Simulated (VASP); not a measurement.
# MgGaF5 (P4/mmm) in VASP: settings compared, part 2 of 2

VASP 6.6.1. The steps go on from the part before.

## Step 4: Single point, r2SCAN+rVV10

This run uses another cell than the first one, of 9.38 Å³/atom.

Contents of POSCAR:

```
MgGaF5
1.0
    3.3298110536      0.0000000000      0.0000000000
    0.0000000000      3.3298110536      0.0000000000
    0.0000000000      0.0000000000      5.9202509873
Mg Ga F
1 1 5
Direct
    0.5000000000      0.5000000000      0.0000000000
    0.0000000000      0.0000000000      0.5000000000
    0.0000000000      0.5000000000      0.3062302822
    0.0000000000      0.5000000000      0.6937697178
    0.5000000000      0.0000000000      0.3062302822
    0.5000000000      0.0000000000      0.6937697178
    0.0000000000      0.0000000000      0.0000000000
```

Contents of INCAR.step1:

```
PREC = Accurate
ENCUT = 520
ISMEAR = -1
SIGMA = 0.03
LREAL = False
LASPH = True
NELM = 100
NBANDS = 34
GGA = PE
ALGO = Normal
EDIFF = 1E-4
LWAVE = True
LCHARG = False
```

Contents of INCAR.step2:

```
PREC = Accurate
ENCUT = 520
EDIFF = 1E-6
ISMEAR = -1
SIGMA = 0.03
LREAL = False
LASPH = True
NELM = 100
ALGO = Normal
ISIF = 2
LWAVE = False
LCHARG = True
METAGGA = R2SCAN
LMIXTAU = True
LUSE_VDW = True
IVDW_NL = 2
BPARAM = 11.95
CPARAM = 0.0093
LELF = True
LVHAR = True
NBANDS = 34
ISTART = 1
```

Contents of KPOINTS:

```
Automatic mesh
0
Gamma
  8 8 6
```

Potentials or basis: VASP PAW PBE potentials, release 64 (Mg, Ga_d, F).

Started as:

```sh
$ cat potpaw_PBE.64/Mg/POTCAR potpaw_PBE.64/Ga_d/POTCAR potpaw_PBE.64/F/POTCAR > POTCAR
$ cp INCAR.step1 INCAR
$ mpirun -np 1 vasp_std > vasp.out
$ cp INCAR.step2 INCAR
$ mpirun -np 1 vasp_std > vasp.out
```

OUTCAR:

```text
PREC = Accurate
   ENCUT = 520
   EDIFF = 1E-6
   ISMEAR = -1
   LREAL = False
   LASPH = True
   NELM = 100
   ISIF = 2
   METAGGA = R2SCAN
   IVDW_NL = 2
   BPARAM = 11.95
   ISTART = 1

 ion  position               nearest neighbor table
   1  0.500  0.500  0.000-   7 2.35   7 2.35   7 2.35   7 2.35   3 2.46   5 2.46   6 2.46   4 2.46
                             3 2.46   4 2.46   5 2.46   6 2.46
   2  0.000  0.000  0.500-   3 2.02   4 2.02   5 2.02   6 2.02   3 2.02   4 2.02   5 2.02   6 2.02

   3  0.000  0.500  0.306-   2 2.02   2 2.02   1 2.46   1 2.46
   4  0.000  0.500  0.694-   2 2.02   2 2.02   1 2.46   1 2.46
   5  0.500  0.000  0.306-   2 2.02   2 2.02   1 2.46   1 2.46
   6  0.500  0.000  0.694-   2 2.02   2 2.02   1 2.46   1 2.46
   7  0.000  0.000  0.000-   1 2.35   1 2.35   1 2.35   1 2.35

  LATTYP: Found a simple tetragonal cell.
 ALAT       =     3.3298110536
 C/A-ratio  =     1.7779540316

  Lattice vectors:

 A1 = (   3.3298110536,   0.0000000000,   0.0000000000)
 A2 = (   0.0000000000,   3.3298110536,   0.0000000000)
 A3 = (   0.0000000000,   0.0000000000,   5.9202509873)

Analysis of symmetry for initial positions (statically):
=====================================================================
 Subroutine PRICEL returns:
 Original cell was already a primitive cell.

 Routine SETGRP: Setting up the symmetry group for a
 simple tetragonal supercell.

 Subroutine GETGRP returns: Found 16 space group operations
 (whereof 16 operations were pure point group operations)
 out of a pool of 16 trial point group operations.

The static configuration has the point symmetry D_4h.

Analysis of symmetry for dynamics (positions and initial velocities):
=====================================================================
 Subroutine PRICEL returns:
 Original cell was already a primitive cell.

 Routine SETGRP: Setting up the symmetry group for a
 simple tetragonal supercell.

 Subroutine GETGRP returns: Found 16 space group operations
 (whereof 16 operations were pure point group operations)
 out of a pool of 16 trial point group operations.

[... 136 lines left out ...]
   LHFCALC =     F    Hartree Fock is set to
   AEXX    =    0.0000 exact exchange contribution
   IVDW_NL    =     2    kernel type
   BPARAM     =11.9500
   IVDW    =     0    specifies the selected vdW correction
   LEPSILON=     F    determine dielectric tensor
   LRPA    =     F    only Hartree local field effects (RPA)
 non-spin polarized calculation
  energy-cutoff  :      520.00
  volume of cell :       65.64
 maximum number of plane-waves:      1792
 NGX is ok and might be reduce to    28

 number of electron      50.0000035 magnetization

 Free energy of the ion-electron system (eV)
  ---------------------------------------------------
  ext. energy  EPLUGINS =         0.00000000
  ---------------------------------------------------
  free energy    TOTEN  =       -49.15352741 eV

  energy without entropy =      -49.15352741  energy(sigma->0) =      -49.15352741

 E-fermi :   2.0495     XC(G=0): -11.9398

 val. band max:        1.3935997627   @ k =   0.3750   0.0000   0.0000
 cond. band min:       5.8421612741   @ k =   0.0000   0.0000   0.0000
 fundamental gap:      4.4485615113
 Fermi energy:         2.0494556693

 k-point     1 :       0.0000    0.0000    0.0000
  band No.  band energies     occupation
      1     -22.6418      2.00000
      2     -21.7314      2.00000
      3     -20.7347      2.00000
      4     -20.0706      2.00000
      5     -19.6736      2.00000
      6     -11.5957      2.00000
[... 877 lines left out ...]
     33      16.8788      0.00000
     34      18.7570      0.00000

 [... further k-points ...]

------------------------ aborting loop because EDIFF is reached ----------------------------------------

  FORCE on cell =-STRESS in cart. coord.  units (eV):
  Direction    XX          YY          ZZ          XY          YZ          ZX
  --------------------------------------------------------------------------------------
  -------------------------------------------------------------------------------------
  Total        0.1381653      0.1381653      0.0216485      0.0000000      0.0000000      0.0000000
  in kB        3.3723314      3.3723314      0.5283953      0.0000000      0.0000000      0.0000000
  external PRESSURE =       2.4243527 kB  Pullay stress =       0.0000000 kB

 VOLUME and BASIS-vectors are now :
 -----------------------------------------------------------------------------
  energy-cutoff  :      520.00
  volume of cell :       65.64
      direct lattice vectors                 reciprocal lattice vectors
     3.329811054  0.000000000  0.000000000     0.300317341  0.000000000  0.000000000
     0.000000000  3.329811054  0.000000000     0.000000000  0.300317341  0.000000000
     0.000000000  0.000000000  5.920250987     0.000000000  0.000000000  0.168911758

 POSITION                                       TOTAL-FORCE (eV/Angst)
 -----------------------------------------------------------------------------------
      1.66491      1.66491      0.00000         0.000000      0.000000     -0.000000
      0.00000      0.00000      2.96013         0.000000      0.000000     -0.000000
      0.00000      1.66491      1.81296        -0.000000     -0.000000     -0.084659
      0.00000      1.66491      4.10729        -0.000000     -0.000000      0.084659
      1.66491      0.00000      1.81296         0.000000      0.000000     -0.084659
      1.66491      0.00000      4.10729         0.000000      0.000000      0.084659
      0.00000      0.00000      0.00000         0.000000      0.000000     -0.000000
 -----------------------------------------------------------------------------------
    total drift:                               -0.000000      0.000000      0.000000

  FREE ENERGIE OF THE ION-ELECTRON SYSTEM (eV)
  ---------------------------------------------------
  free  energy   TOTEN  =       -49.1535274084 eV

  energy  without entropy=      -49.1535274083  energy(sigma->0) =      -49.15352741
```

OSZICAR.step1:

```text
N       E                     dE             d eps       ncg     rms          rms(c)
DAV:   1     0.535063013202E+03    0.53506E+03   -0.25360E+04  4630   0.213E+03
DAV:   2     0.244660056667E+02   -0.51060E+03   -0.47016E+03  4784   0.556E+02
DAV:   3    -0.332882235858E+02   -0.57754E+02   -0.57107E+02  4778   0.157E+02
DAV:   4    -0.348373896028E+02   -0.15492E+01   -0.15457E+01  4670   0.286E+01
DAV:   5    -0.348647963271E+02   -0.27407E-01   -0.27393E-01  4766   0.372E+00    0.115E+01
DAV:   6    -0.310630568887E+02    0.38017E+01   -0.10035E+01  6036   0.404E+01    0.331E+00
DAV:   7    -0.309878539977E+02    0.75203E-01   -0.56808E-01  4318   0.486E+00    0.222E+00
DAV:   8    -0.309367574855E+02    0.51097E-01   -0.15197E-01  4252   0.321E+00    0.556E-01
DAV:   9    -0.309321301147E+02    0.46274E-02   -0.14188E-02  5300   0.104E+00    0.155E-01
DAV:  10    -0.309321226007E+02    0.75141E-05   -0.24229E-03  4568   0.363E-01    0.741E-02
DAV:  11    -0.309321267132E+02   -0.41125E-05   -0.33227E-04  4246   0.175E-01
   1 F= -.30932127E+02 E0= -.30932127E+02  d E =-.238034E-10
```

Wall time 5.1 min (1 thread of Intel Xeon Platinum 8488C (Sapphire Rapids), shared host); peak memory 0.42 GiB.

What came out:

| Quantity | Value |
| --- | --- |
| Free energy | -49.1535 eV |
| Pressure | 0.2 GPa |
| Largest force | 0.085 eV/Å |
| Band gap on the k mesh | 4.45 eV (least direct gap 4.68 eV) |

Forces in eV/Å, atoms in the order of the input:
```
Mg   0.000  0.000  0.000
Ga   0.000  0.000  0.000
F    0.000  0.000 -0.085
F    0.000  0.000  0.085
F    0.000  0.000 -0.085
F    0.000  0.000  0.085
F    0.000  0.000  0.000
```

Stress tensor (GPa, compression positive):
```
0.34 0.00 0.00
0.00 0.34 0.00
0.00 0.00 0.05
```

Levels at points of the mesh, in eV from the valence-band top:
```tsv
k point	band 23	band 24	band 25	band 26	band 27	band 28
(0.00, 0.00, 0.00)	-0.80	-0.80	-0.23	4.45	7.72	11.23
(0.50, 0.00, 0.00)	-1.51	-1.33	0.00	7.34	9.76	11.13
(0.50, 0.50, 0.00)	-0.50	-0.44	-0.20	7.79	9.15	12.23
(0.00, 0.00, 0.50)	-0.96	-0.73	-0.73	5.62	7.16	11.04
(0.50, 0.00, 0.50)	-1.09	-0.52	-0.26	7.45	10.09	11.23
(0.50, 0.50, 0.50)	-0.48	-0.43	-0.21	7.92	9.56	12.85
```

Caveat: the PAW data sets were made with another functional, which shifts forces and pressure a little. A k mesh can miss the band edges.

## Step 5: Relaxation of cell and atoms, PBEsol

This run uses another cell than the first one, of 12.21 Å³/atom.

Contents of INCAR:

```
SYSTEM = MgGaF5
PREC     = Accurate       ! precision mode
ENCUT    = 600            ! plane-wave cutoff, eV
EDIFF    = 1E-6           ! SCF threshold, eV
ISMEAR   = -1             ! smearing method
SIGMA    = 0.03           ! smearing width, eV
LREAL    = .FALSE.        ! projectors in reciprocal space
LASPH    = .TRUE.         ! aspherical terms in the spheres
NELM     = 80             ! most SCF steps
ALGO     = Normal         ! electronic algorithm
ISIF     = 3              ! what is computed and relaxed
LWAVE    = .FALSE.        ! write WAVECAR
LCHARG   = .FALSE.        ! write CHGCAR
GGA      = PS             ! functional
IBRION   = 2              ! ionic algorithm
NSW      = 100            ! ionic steps
EDIFFG   = -0.01          ! ionic threshold
```

Contents of KPOINTS:

```
Automatic mesh
0
G
  6 6 4
  0 0 0
```

Contents of POSCAR:

```
MgGaF5
1.0
    3.6412891800      0.0000000000      0.0000000000
    0.0000000000      3.6412891800      0.0000000000
    0.0000000000      0.0000000000      6.4466189400
Mg Ga F
1 1 5
Direct
    0.5000000000      0.5000000000      0.0000000000
    0.0000000000      0.0000000000      0.5000000000
    0.0000000000      0.5000000000      0.2963546500
    0.0000000000      0.5000000000      0.7036453500
    0.5000000000      0.0000000000      0.2963546500
    0.5000000000      0.0000000000      0.7036453500
    0.0000000000      0.0000000000      0.0000000000
```

Started as:

```sh
$ cat potpaw_PBE.64/Mg/POTCAR potpaw_PBE.64/Ga_d/POTCAR potpaw_PBE.64/F/POTCAR > POTCAR
$ mpirun -np 1 vasp_std > vasp.out
```

Wall time 5.3 min (1 thread of Intel Xeon Platinum 8488C (Sapphire Rapids), shared host); peak memory 0.27 GiB.

Results (log left out):

| Quantity | Value |
| --- | --- |
| Free energy | -32.9748 eV |
| Relaxed volume | 9.52 Å³/atom |
| Relaxed cell | a = 3.351 Å, b = 3.351 Å, c = 5.933 Å, α = 90.00°, β = 90.00°, γ = 90.00° |
| Space group after relaxing (to 0.1 Å) | P4/mmm (No. 123) |
| Energy gained by relaxing | 252.3 meV/atom |
| Ionic steps | 9 |
| Pressure after relaxing | -0.1 GPa |
| Largest force after relaxing | 0.005 eV/Å |
| Band gap on the k mesh | 3.31 eV (least direct gap 3.57 eV) |

Forces in eV/Å, atoms in the order of the input:
```
Mg   0.000  0.000  0.000
Ga   0.000  0.000  0.000
F    0.000  0.000  0.005
F    0.000  0.000 -0.005
F    0.000  0.000  0.005
F    0.000  0.000 -0.005
F    0.000  0.000  0.000
```

The path:
```csv
step,energy change (eV),largest force (eV/Å),pressure (GPa),volume (Å³)
1,0.0000,1.2102,-21.28,85.48
2,-1.7600,0.1213,-0.68,66.94
3,-1.7601,0.1372,-0.41,66.83
4,-1.7659,0.0214,0.01,66.53
5,-1.7659,0.0286,-0.01,66.51
6,-1.7659,0.0317,0.02,66.51
7,-1.7661,0.0174,0.06,66.50
8,-1.7662,0.0006,0.16,66.50
9,-1.7663,0.0049,-0.09,66.62
```

Final structure:
```
CELL_PARAMETERS angstrom
3.35090 0.00000 0.00000
0.00000 3.35090 0.00000
0.00000 0.00000 5.93294
ATOMIC_POSITIONS crystal
Mg 0.50000 0.50000 0.00000
Ga 0.00000 0.00000 0.50000
F 0.00000 0.50000 0.30491
F 0.00000 0.50000 0.69509
F 0.50000 0.00000 0.30491
F 0.50000 0.00000 0.69509
F 0.00000 0.00000 0.00000
```

Levels at points of the mesh, in eV from the valence-band top:
```csv
k point,band 22,band 23,band 24,band 25,band 26,band 27,band 28,band 29
"(0.00, 0.00, 0.00)",-1.20,-0.82,-0.82,-0.26,3.31,6.62,9.88,11.95
"(0.50, 0.00, 0.00)",-1.68,-1.48,-1.31,0.00,6.15,8.57,9.95,10.58
"(0.50, 0.50, 0.00)",-0.94,-0.47,-0.46,-0.23,6.55,7.97,10.84,10.84
"(0.00, 0.00, 0.50)",-1.24,-1.03,-0.76,-0.76,4.56,6.07,9.69,10.35
"(0.50, 0.00, 0.50)",-2.07,-1.07,-0.53,-0.24,6.26,8.88,10.05,10.12
"(0.50, 0.50, 0.50)",-0.49,-0.49,-0.45,-0.24,6.69,8.34,11.38,11.38
```

Caveat: the volume moved by over 15 % at a fixed basis, so the end points are rough; the PAW data sets were made with another functional, which shifts forces and pressure a little. A k mesh can miss the band edges.

## Step 6: Summary

```csv
task,level,cell,k mesh,cutoff (eV),gap on the mesh (eV),pressure (GPa),largest force (eV/Å)
single point,PBEsol,"a = 3.350, b = 3.350, c = 5.954 Å, 7 atoms, atomic positions A",6 × 6 × 4,520,3.35,0.0,0.06
single point,r2SCAN+rVV10,"a = 3.330, b = 3.330, c = 5.920 Å, 7 atoms, atomic positions B",8 × 8 × 4,520,4.45,0.2,0.08
single point,r2SCAN+rVV10,"a = 3.330, b = 3.330, c = 5.920 Å, 7 atoms, atomic positions B",8 × 8 × 6,520,4.45,0.2,0.08
relaxation of cell and atoms,PBEsol,"relaxed from a = 3.641, b = 3.641, c = 6.447 Å, 7 atoms, atomic positions C",6 × 6 × 4,600,3.31,-0.1,-
```

Alike in all rows: potentials or basis VASP PAW PBE potentials, release 64 (Mg, Ga_d, F); no spin polarisation; smearing fermi-dirac 0.03 eV.

Caveats: the PAW data sets were made with another functional, which shifts forces and pressure a little; the volume moved by over 15 % at a fixed basis, so the end points are rough (at least some runs).

Absolute energies hang on the potentials; compare differences alone.
